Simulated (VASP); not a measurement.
# H18SO8 in VASP: notebook, part 2 of 2

VASP 6.6.1. Earlier steps stand in the parts before.

### 4 Single point, PBE+D3(BJ)

This run uses another cell than the first one, of 11.11 Å³/atom.

INCAR

```
SYSTEM = H18SO8
  ALGO = Normal
  EDIFF = 1E-6
  ENCUT = 520
  GGA = PE
  GGA_COMPAT = .FALSE.
  ISIF = 2
  ISMEAR = -1
  IVDW = 12
  LASPH = .TRUE.
  LCHARG = .TRUE.
  LELF = .TRUE.
  LREAL = .FALSE.
  LVHAR = .TRUE.
  LWAVE = .FALSE.
  NBANDS = 55
  NELM = 120
  PREC = Accurate
  SIGMA = 0.02
```

KPOINTS

```
k-points
0
G
  1 1 1
  0 0 0
```

POSCAR

```
H18SO8
1.0
    6.6943300000      0.0000000000      0.0000000000
    0.0000000000      6.6943300000      0.0000000000
    0.0000000000      0.0000000000      6.6943300000
O H S
8 18 1
Direct
    0.6020169307      0.7181002430      0.1933427244
    0.0401085695      1.0065682451      0.1752826646
    0.3455909703      0.7452724918      0.7126329297
    0.9197933176     -0.0211223528      0.7923571142
    0.6612312210      0.5125680987      0.5266397085
    0.4871435976      0.1329333929      0.7180255530
    0.4633174642      0.0746303215      0.3042126695
    0.8586072094      0.5823883794      0.8888716272
    0.5890059199      0.8633425600      0.1929095219
    0.6732861989      0.6765277481      0.0721954251
    0.1707564461      1.0543848301      0.2119405527
    0.0389732804      0.8763983849      0.2346164590
    0.2250411916      0.7198330527      0.6384507486
    0.4400888513      0.6453371734      0.6543746723
    0.7783900704      0.0164318162      0.8108503764
    0.9595134987      0.0231539228      0.9327445764
    0.6600959319      0.6008218896      0.3939154478
    0.7068519180      0.3846389407      0.4777326484
    0.3683863807      0.2055918964      0.7371462118
    0.4244786259     -0.0002539463      0.7221036310
    0.4543695934      0.0600956332      0.4515014945
    0.4366381699      0.2100135488      0.2669124468
    0.7900715979      0.5367826205      0.7685160427
    0.9172986692      0.7096453267      0.8428027898
    0.3093812226      0.6554651474      0.2079819788
    0.0578698690      0.4983919227      0.1312453972
    0.1924016294      0.4997811581      0.2844944901
```

Launch:

```
> cat potpaw_PBE.64/O/POTCAR potpaw_PBE.64/H/POTCAR potpaw_PBE.64/S/POTCAR > POTCAR
> mpirun -np 1 vasp_gam > vasp.out
```

Wall time 20 s (1 thread of Intel Xeon 6975P-C (Granite Rapids), shared host); peak memory 0.33 GiB.

It converged, with:

| Item | Value |
| --- | --- |
| Free energy | -128.5608 eV |
| Pressure | 0.5 GPa |
| Largest force | 2.166 eV/Å |
| Dispersion energy per atom | -0.037 eV |

Forces in eV/Å, atoms in the order of the input:
```
O    0.057 -0.212  0.130
O   -0.572  0.452 -0.263
O    0.863 -0.414 -0.166
O   -0.587  0.766  1.529
O   -0.058  1.256 -1.440
O    0.800 -1.105 -0.326
O   -0.029 -1.343  0.123
O    0.128  0.083  0.499
H   -0.125  0.456  0.232
H    0.438 -0.234 -0.412
H    0.844  0.374  0.131
H   -0.317 -0.827  0.226
H   -0.669  0.014 -0.222
H   -0.117  0.418  0.301
H    0.108 -0.125 -0.906
H    0.598 -0.682 -0.865
H   -0.098 -0.711  1.370
H   -0.038 -0.503  0.142
H   -1.260  1.726  0.353
H    0.369 -0.992  0.243
H    0.240  0.730 -0.468
H   -0.175  1.059  0.131
H   -0.240 -0.224 -0.403
H   -0.136  0.310  0.145
H   -0.371 -0.925  0.169
H    0.148  0.053  0.028
S    0.198  0.601 -0.282
```

Stress tensor (GPa, compression positive):
```
 0.60  0.17  0.66
 0.17  1.63  0.42
 0.66  0.42 -0.82
```

Levels at points of the mesh, in eV from the Fermi level:
```
           k point  band 32  band 33  band 34  band 35  band 36  band 37  band 38  band 39  band 40  band 41
(0.00, 0.00, 0.00)    -1.57    -1.42    -1.30    -0.85    -0.51     3.69     5.53     6.47     6.68     7.06
```

Caveat: the k points lie up to 0.94 Å⁻¹ apart.

### 5 Single point, PBE+D3(BJ)

This run uses another cell than the first one, of 11.11 Å³/atom.

INCAR

```
SYSTEM = H18SO8
ALGO = Normal
EDIFF = 1E-6
ENCUT = 520
GGA = PE
GGA_COMPAT = .FALSE.
ISIF = 2
ISMEAR = -1
IVDW = 12
LASPH = .TRUE.
LCHARG = .FALSE.
LREAL = .FALSE.
LWAVE = .FALSE.
NBANDS = 55
NELM = 120
PREC = Accurate
SIGMA = 0.02
```

KPOINTS is that of step 4.

POSCAR

```
H18SO8
1.0
    6.6943300000      0.0000000000      0.0000000000
    0.0000000000      6.6943300000      0.0000000000
    0.0000000000      0.0000000000      6.6943300000
O H S
8 18 1
Direct
    0.6339544062      0.7160985491      0.2045910494
    0.0244834061      0.9812781862      0.1677539052
    0.3465768792      0.7577606721      0.7244787753
    0.9187028426     -0.0395409249      0.7733260834
    0.6758405994      0.5273119192      0.5453570410
    0.4939105183      0.1217000058      0.7079722691
    0.4430316402      0.0780063128      0.2903352539
    0.8961613784      0.5633274727      0.9053631954
    0.5864365814      0.8562470031      0.2123289411
    0.6933330147      0.6935570849      0.0764228832
    0.1487228744      1.0379679520      0.2032765041
    0.0125479324      0.8462534712      0.2244735470
    0.2189912956      0.7563266227      0.6603797542
    0.4314098648      0.6721658478      0.6394067816
    0.7810938511     -0.0040631400      0.7489024294
    0.9580047593     -0.0177911755      0.9135641655
    0.6555697135      0.5869145979      0.4102426979
    0.6302796546      0.3878057998      0.5296123735
    0.3887170187      0.2090276398      0.7697260219
    0.4359211452     -0.0146691304      0.6961861755
    0.4669623398      0.1283324844      0.4269732744
    0.4476026727      0.1926854517      0.2061744790
    0.8262962836      0.4695167403      0.8148836403
    0.9052586293      0.6897329531      0.8296423989
    0.3153863045      0.5666586499      0.1100782304
    0.0666534216      0.3980383399      0.1478265936
    0.1984216494      0.5062941325      0.2622219102
```

Launch:

```
> cat potpaw_PBE.64/O/POTCAR potpaw_PBE.64/H/POTCAR potpaw_PBE.64/S/POTCAR > POTCAR
> mpirun -np 1 vasp_gam > vasp.out
```

Run time: 20 s. Hardware: 1 thread of Intel Xeon 6975P-C (Granite Rapids), shared host; peak memory 0.33 GiB.

Results (log left out):

- Free energy: -128.6061 eV
- Pressure: 0.4 GPa
- Largest force: 2.167 eV/Å
- Dispersion energy per atom: -0.037 eV

Forces in eV/Å, atoms in the order of the input:
```
O   -0.753  0.707  0.854
O   -1.934 -0.696 -0.686
O    0.872 -0.118 -0.030
O    0.714 -0.629 -0.589
O   -0.733 -0.840 -0.007
O   -0.429  1.533  0.124
O    0.084 -0.918  0.517
O   -0.535 -0.616 -0.203
H   -0.003 -0.246  0.072
H    0.757 -0.432 -0.935
H    1.620  0.202  0.750
H    0.341  0.453 -0.143
H   -1.058  0.066 -0.262
H    0.304 -0.137  0.219
H   -0.318  0.405  0.334
H   -0.349  0.200  0.341
H    0.343  0.210 -0.190
H    0.221  0.523  0.225
H    0.951 -0.997 -0.621
H   -0.431 -0.371  0.466
H   -0.150 -0.169 -0.040
H    0.037  0.969 -0.494
H    0.381  0.789  0.233
H   -0.015  0.003 -0.130
H   -0.159  0.041 -0.140
H    0.399  0.581  0.231
S   -0.158 -0.512  0.104
```

Stress tensor (GPa, compression positive):
```
 0.52  0.60  0.57
 0.60 -0.39 -0.71
 0.57 -0.71  1.12
```

Levels at points of the mesh, in eV from the Fermi level:
```tsv
k point	band 32	band 33	band 34	band 35	band 36	band 37	band 38	band 39	band 40	band 41
(0.00, 0.00, 0.00)	-1.70	-1.65	-1.45	-1.26	-0.54	3.27	5.35	6.12	6.25	6.65
```

Caveat: the k points lie up to 0.94 Å⁻¹ apart.

### 6 Overview

```csv
cell,pressure (GPa),largest force (eV/Å)
"a = 6.192 Å, 27 atoms, atomic positions A",1.8,2.54
"a = 6.694 Å, 27 atoms, atomic positions B",1.0,2.17
"a = 6.694 Å, 27 atoms, atomic positions C",0.5,2.17
"a = 6.694 Å, 27 atoms, atomic positions D",0.4,2.17
```

Alike in all rows: task single point; level PBE+D3(BJ); potentials or basis VASP PAW PBE potentials, release 64 (O, H, S); no spin polarisation; k mesh 1 × 1 × 1; cutoff (eV) 520; smearing fermi-dirac 0.02 eV.

Caveats: all runs use coarse meshes; the atoms stand as in a frame of molecular dynamics (at least some runs).

Absolute energies hang on the potentials; compare differences alone.
